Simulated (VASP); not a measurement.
# Cd2Te (R32) in VASP: relaxation of cell and atoms with PBE

Aim: the relaxation of cell and atoms of Cd2Te with PBE.

All numbers are computed with VASP 6.6.1; they aren't measurements. Logs are shortened: lines on timing, memory, paths and dates and some standing lists are left out, and cuts for length are marked.

## Step 1: The cell of the first run

It takes space group R32 (No. 155, trigonal). The conventional cell has a = 5.195 Å, b = 5.195 Å, c = 22.272 Å, α = 90.00°, β = 90.00°, γ = 120.00°. Within 3.8 Å of Cd (site symmetry 2) lie 6 Cd at 2.90 to 3.21 Å and 2 Te at 3.03 Å. Cd (site symmetry 32) has 6 Te at 3.27 Å and 6 Cd at 4.07 Å within 4.3 Å. Te (site symmetry 3) has 9 Cd at 3.03 to 4.11 Å and 3 Te at 3.99 Å within 4.2 Å.

The cell was generated, and may not be a known phase.

## Step 2: Relaxation of cell and atoms, PBE

File INCAR:

```
SYSTEM = Cd2Te
ALGO = Normal
EDIFF = 1E-7
EDIFFG = -0.04
ENCUT = 500
GGA = PE
GGA_COMPAT = .False.
IBRION = 2
ISIF = 3
ISMEAR = 0
LASPH = .True.
LCHARG = .False.
LREAL = .False.
LWAVE = .False.
NELM = 120
NELMIN = 4
NSW = 90
PREC = Accurate
SIGMA = 0.1
```

File KPOINTS:

```
k-points
0
Gamma
  6 6 6
  0 0 0
```

File POSCAR:

```
Cd2Te
1.0
    2.5976520891      1.4997551329      7.4240221000
   -2.5976520891      1.4997551329      7.4240221000
    0.0000000000     -2.9995102659      7.4240221000
Cd Te
4 2
Direct
    0.8563488584      0.5000000000      0.1436511416
    0.5000000000      0.1436511416      0.8563488584
    0.1436511416      0.8563488584      0.5000000000
    0.0000000000      0.0000000000      0.0000000000
    0.3923489669      0.3923489669      0.3923489669
    0.6076510331      0.6076510331      0.6076510331
```

Potentials or basis: VASP PAW PBE potentials, release 64 (Cd, Te).

Started as:

```
cat potpaw_PBE.64/Cd/POTCAR potpaw_PBE.64/Te/POTCAR > POTCAR
mpirun -np 1 vasp_std > vasp.out
```

OUTCAR:

```text
SYSTEM = Cd2Te
   EDIFF = 1E-7
   EDIFFG = -0.04
   ENCUT = 500
   GGA = PE
   IBRION = 2
   ISIF = 3
   ISMEAR = 0
   LASPH = .True.
   LREAL = .False.
   NELM = 120
   NELMIN = 4
   NSW = 90
   PREC = Accurate

 ion  position               nearest neighbor table
   1  0.856  0.500  0.144-   2 2.90   2 2.90   3 2.90   3 2.90   5 3.03   6 3.03   3 3.21   2 3.21

   2  0.500  0.144  0.856-   1 2.90   1 2.90   3 2.90   3 2.90   6 3.03   5 3.03   3 3.21   1 3.21

   3  0.144  0.856  0.500-   1 2.90   2 2.90   2 2.90   1 2.90   5 3.03   6 3.03   2 3.21   1 3.21

   4  0.000  0.000  0.000-   6 3.27   6 3.27   5 3.27   5 3.27   6 3.27   5 3.27
   5  0.392  0.392  0.392-   3 3.03   1 3.03   2 3.03   4 3.27   4 3.27   4 3.27
   6  0.608  0.608  0.608-   3 3.03   2 3.03   1 3.03   4 3.27   4 3.27   4 3.27

  LATTYP: Found a trigonal (rhomboedric) cell.
 ALAT       =     8.0070697497
 COS(alpha) =     0.7895035669

  Lattice vectors:

 A1 = (   2.5976520891,   1.4997551329,   7.4240221000)
 A2 = (  -2.5976520891,   1.4997551329,   7.4240221000)
 A3 = (   0.0000000000,  -2.9995102659,   7.4240221000)

Analysis of symmetry for initial positions (statically):
=====================================================================
 Subroutine PRICEL returns:
 Original cell was already a primitive cell.

 Routine SETGRP: Setting up the symmetry group for a
 trigonal (rhombohedral) supercell.

 Subroutine GETGRP returns: Found  6 space group operations
 (whereof  6 operations were pure point group operations)
 out of a pool of 12 trial point group operations.

The static configuration has the point symmetry D_3 .

Analysis of symmetry for dynamics (positions and initial velocities):
=====================================================================
 Subroutine PRICEL returns:
 Original cell was already a primitive cell.

 Routine SETGRP: Setting up the symmetry group for a
 trigonal (rhombohedral) supercell.

 Subroutine GETGRP returns: Found  6 space group operations
 (whereof  6 operations were pure point group operations)
 out of a pool of 12 trial point group operations.

The dynamic configuration has the point symmetry D_3 .

 Subroutine INISYM returns: Found  6 space group operations
 (whereof  6 operations are pure point group operations),
 and found     1 'primitive' translations

----------------------------------------------------------------------------------------

                                     Primitive cell

  volume of cell :     173.5369

  direct lattice vectors                    reciprocal lattice vectors
     2.597652089  1.499755133  7.424022100     0.192481511  0.111129252  0.044899292
    -2.597652089  1.499755133  7.424022100    -0.192481511  0.111129252  0.044899292
     0.000000000 -2.999510266  7.424022100     0.000000000 -0.222258505  0.044899292

  length of vectors
     8.007069750  8.007069750  8.007069750     0.226748295  0.226748295  0.226748295

  position of ions in fractional coordinates (direct lattice)
     0.856348858  0.500000000  0.143651142
     0.500000000  0.143651142  0.856348858
     0.143651142  0.856348858  0.500000000
     0.000000000  0.000000000  0.000000000
     0.392348967  0.392348967  0.392348967
     0.607651033  0.607651033  0.607651033

  ion indices of the primitive-cell ions
   primitive index   ion index
                 1           1
                 2           2
                 3           3
                 4           4
                 5           5
                 6           6

----------------------------------------------------------------------------------------

 KPOINTS: k-points

Automatic generation of k-mesh.
 Grid dimensions read from file:
 generate k-points for:    6    6    6

 Generating k-lattice:

  Cartesian coordinates                     Fractional coordinates (reciprocal lattice)
     0.032080252  0.018521542  0.007483215     0.166666667 -0.000000000  0.000000000
    -0.032080252  0.018521542  0.007483215    -0.000000000  0.166666667  0.000000000
     0.000000000 -0.037043084  0.007483215     0.000000000  0.000000000  0.166666667

  Length of vectors
     0.037791383  0.037791383  0.037791383

  Shift w.r.t. Gamma in fractional coordinates (k-lattice)
     0.000000000  0.000000000  0.000000000

 Subroutine IBZKPT returns following result:
 ===========================================

 Found     32 irreducible k-points:

 Following reciprocal coordinates:
            Coordinates               Weight
  0.000000  0.000000  0.000000      1.000000
  0.166667  0.000000  0.000000      6.000000
  0.333333  0.000000 -0.000000      6.000000
  0.500000  0.000000 -0.000000      3.000000
  0.166667  0.166667  0.000000      6.000000
  0.333333  0.166667 -0.000000     12.000000
[... 16 lines left out ...]
  0.500000  0.500000  0.166667      6.000000
 -0.333333  0.500000  0.166667     12.000000
 [... further k-points ...]
   k-points           NKPTS =     32   k-points in BZ     NKDIM =     32   number of bands    NBANDS=     36
   number of dos      NEDOS =    301   number of ions     NIONS =      6
   total plane-waves  NPLWV = 216000
   dimension x,y,z NGX =    60 NGY =   60 NGZ =   60
   dimension x,y,z NGXF=   120 NGYF=  120 NGZF=  120
   ions per type =               4   2
   NGX,Y,Z   is equivalent  to a cutoff of  12.46, 12.46, 12.46 a.u.
   NGXF,Y,Z  is equivalent  to a cutoff of  24.91, 24.91, 24.91 a.u.
 SYSTEM =  Cd2Te
   PREC   = accura    normal or accurate (medium, high low for compatibility)
   ISTART =      0    job   : 0-new  1-cont  2-samecut
   ICHARG =      2    charge: 1-file 2-atom 10-const
   ISPIN  =      1    spin polarized calculation?
   LNONCOLLINEAR =      F non collinear calculations
   LSORBIT =      F    spin-orbit coupling
   LASPH  =      T    aspherical Exc in radial PAW
   ENCUT  =  500.0 eV  36.75 Ry    6.06 a.u.  14.60 14.60 14.60*2*pi/ulx,y,z
   NELM   =    120;   NELMIN=  4; NELMDL= -5     # of ELM steps
   EDIFF  = 0.1E-06   stopping-criterion for ELM
   LREAL  =      F    real-space projection
   EDIFFG = -.4E-01   stopping-criterion for IOM
   NSW    =     90    number of steps for IOM
   IBRION =      2    ionic relax: 0-MD 1-quasi-New 2-CG
   NFREE  =      1    steps in history (QN), initial steepest desc. (CG)
   ISIF   =      3    stress and relaxation
   ISYM   =      2    0-nonsym 1-usesym 2-fastsym
   POTIM  = 0.5000    time-step for ionic-motion
   TEBEG  =    0.0;   TEEND  =   0.0 temperature during run
   PSTRESS=    0.0 pullay stress
   NELECT =      60.0000    total number of electrons
   NUPDOWN=      -1.0000    fix difference up-down
   EMIN   =  10.00;   EMAX   =-10.00  energy-range for DOS
   EFERMI =   0.00;   METHOD = LEGACY
   ISMEAR =     0;   SIGMA  =   0.10  broadening in eV -4-tet -1-fermi 0-gaus
   EFERMI_NEDOS =   21; number of points for ismear=-14 and -15
   IALGO  =     38    algorithm
   IMIX   =      4    mixing-type and parameters
     AMIX     =   0.40;   BMIX     =  1.00
     AMIX_MAG =   1.60;   BMIX_MAG =  1.00
  volume/ion in A,a.u.               =      28.92       195.18
  Fermi-wavevector in a.u.,A,eV,Ry     =   1.149021  2.171335 17.963082  1.320249
  Thomas-Fermi vector in A             =   2.285693
   LORBIT       =      0    0 simple, 1 ext, 2 COOP (PROOUT), +10 PAW based schemes
   GGA     = PE    functional components
   LHFCALC =     F    Hartree Fock is set to
   AEXX    =    0.0000 exact exchange contribution
   IVDW    =     0    specifies the selected vdW correction
   LEPSILON=     F    determine dielectric tensor
   LRPA    =     F    only Hartree local field effects (RPA)
 conjugate gradient relaxation of ions
 non-spin polarized calculation
 Gauss-broadening in eV      SIGMA  =   0.10
  energy-cutoff  :      500.00
  volume of cell :      173.54
 maximum number of plane-waves:      4449
 NGX is ok and might be reduce to    60
   NGX = 29   NGY = 29   NGZ = 29

--------------------------------------- Ionic step        1  -------------------------------------------

 number of electron      60.0000012 magnetization

 Free energy of the ion-electron system (eV)
  ---------------------------------------------------
  ext. energy  EPLUGINS =         0.00000000
  ---------------------------------------------------
  free energy    TOTEN  =        -9.89887729 eV

  energy without entropy =       -9.89547494  energy(sigma->0) =       -9.89717611

------------------------ aborting loop because EDIFF is reached ----------------------------------------

  FORCE on cell =-STRESS in cart. coord.  units (eV):
  Direction    XX          YY          ZZ          XY          YZ          ZX
  --------------------------------------------------------------------------------------
  -------------------------------------------------------------------------------------
  Total        0.2159261      0.2159261      1.5039850      0.0000000     -0.0000000      0.0000000
  in kB        1.9935347      1.9935347     13.8855227      0.0000000     -0.0000000      0.0000000
  external PRESSURE =       5.9575307 kB  Pullay stress =       0.0000000 kB

 VOLUME and BASIS-vectors are now :
 -----------------------------------------------------------------------------
  energy-cutoff  :      500.00
  volume of cell :      173.54
      direct lattice vectors                 reciprocal lattice vectors
     2.597652089  1.499755133  7.424022100     0.192481511  0.111129252  0.044899292
    -2.597652089  1.499755133  7.424022100    -0.192481511  0.111129252  0.044899292
     0.000000000 -2.999510266  7.424022100     0.000000000 -0.222258505  0.044899292
[... 201 lines left out ...]
 POSITION                                       TOTAL-FORCE (eV/Angst)
 -----------------------------------------------------------------------------------
      0.92204      1.59702     11.38697        -0.022562     -0.039079      0.000000
      0.92204     -1.59702     11.38697        -0.022562      0.039079     -0.000000
     -1.84408     -0.00000     11.38697         0.045125      0.000000      0.000000
      0.00000     -2.98478      7.59131         0.000000     -0.000000      0.000000
      0.00000     -0.00000      8.91526         0.000000     -0.000000      0.016333
      0.00000     -0.00000     13.85867        -0.000000      0.000000     -0.016333
 -----------------------------------------------------------------------------------
    total drift:                               -0.000000      0.000000     -0.000000

  FREE ENERGIE OF THE ION-ELECTRON SYSTEM (eV)
  ---------------------------------------------------
  free  energy   TOTEN  =        -9.9195519949 eV

  energy  without entropy=       -9.9166454584  energy(sigma->0) =       -9.91809873

--------------------------------------- Ionic step        7  -------------------------------------------

 number of electron      59.9999992 magnetization

 Free energy of the ion-electron system (eV)
  ---------------------------------------------------
  ext. energy  EPLUGINS =         0.00000000
  ---------------------------------------------------
  free energy    TOTEN  =        -9.92041221 eV

  energy without entropy =       -9.91746221  energy(sigma->0) =       -9.91893721

 E-fermi :   3.0684     XC(G=0):  -9.4528

 val. band max:        3.0238091103   @ k =   0.5000   0.3333   0.3333
 cond. band min:       3.0687184370   @ k =   0.3333   0.3333   0.3333
 fundamental gap:      0.0449093267
 Fermi energy:         3.0684492226

 k-point     1 :       0.0000    0.0000    0.0000
  band No.  band energies     occupation
      1      -8.4453      2.00000
      2      -7.6513      2.00000
      3      -6.4701      2.00000
      4      -5.9500      2.00000
      5      -5.9500      2.00000
      6      -5.9121      2.00000
[... 925 lines left out ...]
     35       6.7471      0.00000
     36       7.0543      0.00000

 [... further k-points ...]

------------------------ aborting loop because EDIFF is reached ----------------------------------------

  FORCE on cell =-STRESS in cart. coord.  units (eV):
  Direction    XX          YY          ZZ          XY          YZ          ZX
  --------------------------------------------------------------------------------------
  -------------------------------------------------------------------------------------
  Total        0.0586178      0.0586178      0.1676330      0.0000000     -0.0000000      0.0000000
  in kB        0.5347451      0.5347451      1.5292453      0.0000000     -0.0000000      0.0000000
  external PRESSURE =       0.8662452 kB  Pullay stress =       0.0000000 kB

 VOLUME and BASIS-vectors are now :
 -----------------------------------------------------------------------------
  energy-cutoff  :      500.00
  volume of cell :      175.63
      direct lattice vectors                 reciprocal lattice vectors
     2.581917903  1.490670997  7.605321442     0.193654492  0.111806473  0.043828961
    -2.581917903  1.490670997  7.605321442    -0.193654492  0.111806473  0.043828961
     0.000000000 -2.981341993  7.605321442     0.000000000 -0.223612946  0.043828961

 POSITION                                       TOTAL-FORCE (eV/Angst)
 -----------------------------------------------------------------------------------
      0.91645      1.58734     11.40798        -0.001426     -0.002470      0.000000
      0.91645     -1.58734     11.40798        -0.001426      0.002470     -0.000000
     -1.83290     -0.00000     11.40798         0.002852      0.000000     -0.000000
     -0.00000      0.00000      0.00000         0.000000     -0.000000      0.000000
      0.00000     -0.00000      8.93486        -0.000000      0.000000     -0.008432
      0.00000     -0.00000     13.88110         0.000000     -0.000000      0.008432
 -----------------------------------------------------------------------------------
    total drift:                               -0.000000      0.000000     -0.000000

  FREE ENERGIE OF THE ION-ELECTRON SYSTEM (eV)
  ---------------------------------------------------
  free  energy   TOTEN  =        -9.9204122063 eV

  energy  without entropy=       -9.9174622134  energy(sigma->0) =       -9.91893721

 reached required accuracy - stopping structural energy minimisation
```

Wall time 39 min (1 thread of Oxide Virtual Turin-like, shared host); peak memory 0.57 GiB.

What came out:

| Property | Result |
| --- | --- |
| Free energy | -9.9204 eV |
| Relaxed volume | 29.27 Å³/atom |
| Relaxed cell | a = 8.169 Å, b = 8.169 Å, c = 8.169 Å, α = 36.85°, β = 36.85°, γ = 36.85° |
| Space group after relaxing (to 0.1 Å) | R32 (No. 155) |
| Energy gained by relaxing | 3.6 meV/atom |
| Ionic steps | 7 |
| Pressure after relaxing | 0.1 GPa |
| Largest force after relaxing | 0.008 eV/Å |
| Band gap on the k mesh | zero (bands 30 and 31 overlap by 0.88 eV) |

Forces in eV/Å, atoms in the order of the input:
```
Cd  -0.001 -0.002  0.000
Cd  -0.001  0.002  0.000
Cd   0.003  0.000  0.000
Cd   0.000  0.000  0.000
Te   0.000  0.000 -0.008
Te   0.000  0.000  0.008
```

Stress tensor (GPa, compression positive):
```
0.05 0.00 0.00
0.00 0.05 0.00
0.00 0.00 0.15
```

Step by step:
| step | energy change (eV) | largest force (eV/Å) | pressure (GPa) | volume (Å³) |
| --- | --- | --- | --- | --- |
| 1 | 0.0000 | 0.2372 | 0.60 | 173.54 |
| 2 | -0.0150 | 0.0673 | -0.10 | 176.25 |
| 3 | -0.0157 | 0.0204 | -0.31 | 177.10 |
| 4 | -0.0194 | 0.0464 | -0.11 | 176.22 |
| 5 | -0.0200 | 0.0610 | 0.01 | 175.74 |
| 6 | -0.0207 | 0.0451 | 0.03 | 175.71 |
| 7 | -0.0215 | 0.0084 | 0.09 | 175.63 |

Final structure:
```
Cd Te
1.0
     2.58192    1.49067    7.60532
    -2.58192    1.49067    7.60532
     0.00000   -2.98134    7.60532
Cd Te
4 2
Cartesian
  0.9164 1.5873 11.4080
  0.9164 -1.5873 11.4080
  -1.8329 0.0000 11.4080
  0.0000 0.0000 0.0000
  0.0000 0.0000 8.9349
  0.0000 0.0000 13.8811
```

Caveat: spin-orbit coupling is left out, which moves the levels of the heavy elements.

The gap in the log of VASP goes by the Fermi energy; the results here count the filled bands.